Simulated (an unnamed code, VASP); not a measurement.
Two plane-wave programs on In2Sb

```xyz
6
Lattice="5.2453 0.0000 0.0000 -2.6227 4.5426 0.0000 0.0000 0.0000 6.2676" Properties=species:S:1:pos:R:3 pbc="T T T"
In    2.6227    1.5142    1.5669
In    0.0000    3.0284    4.7007
In    0.0000    0.0000    3.1338
In    0.0000    0.0000    0.0000
Sb    2.6227    1.5142    4.7007
Sb    0.0000    3.0284    1.5669
```

Alike in both runs: functional PBEsol; dispersion D3(BJ); k mesh 12 × 12 × 6; occupations gaussian, width 0.1 eV; no spin polarisation.

The unnamed code relaxed the structure, and its values are those at the end. VASP's run is a single point on that final structure, the one shown.

|  | VASP | unnamed code |
| --- | --- | --- |
| version | VASP 6.6.1 | unnamed code |
| potentials or method | VASP PAW PBE potentials, release 64 (In_d, Sb) | scalar-relativistic, plane waves, PAW |
| plane-wave cutoff (eV) | 520 | 420 |
| valence electrons in the cell | 62 | 82 |

```csv
,VASP,unnamed code,unnamed code less VASP
gap on the k mesh at the Fermi level (eV),none,none,-
pressure (GPa),0.0,0.0,-0.04
```

VASP's potentials were made for PBE, not for PBEsol. A gap of «none» marks a metal or a gap that the smearing closes. VASP's potentials hold 62 valence electrons a cell and the unnamed code's 82, so a difference there can come from the potentials and not from the codes.

Spin-orbit coupling is off throughout.

Cost of the runs:

|  | unnamed code | VASP |
| --- | --- | --- |
| wall time | 216 s | not given |
| run on | 1 thread | 1 core |
| processor | Intel Xeon Platinum 8488C (Sapphire Rapids) | AMD EPYC 9R45 (Zen 5) |
| launch command | `dft run input.yaml --threads 1 --pin off --max-ram 2560MiB --backend cpu --events-out ev --progress --plain --runs-dir out` | `mpirun -np 1 vasp_std > vasp.out` |

Each run was timed once on a host shared with other jobs, which can slow it. The unnamed code's time covers its whole relaxation, of 7 steps. The unnamed code was a development build.
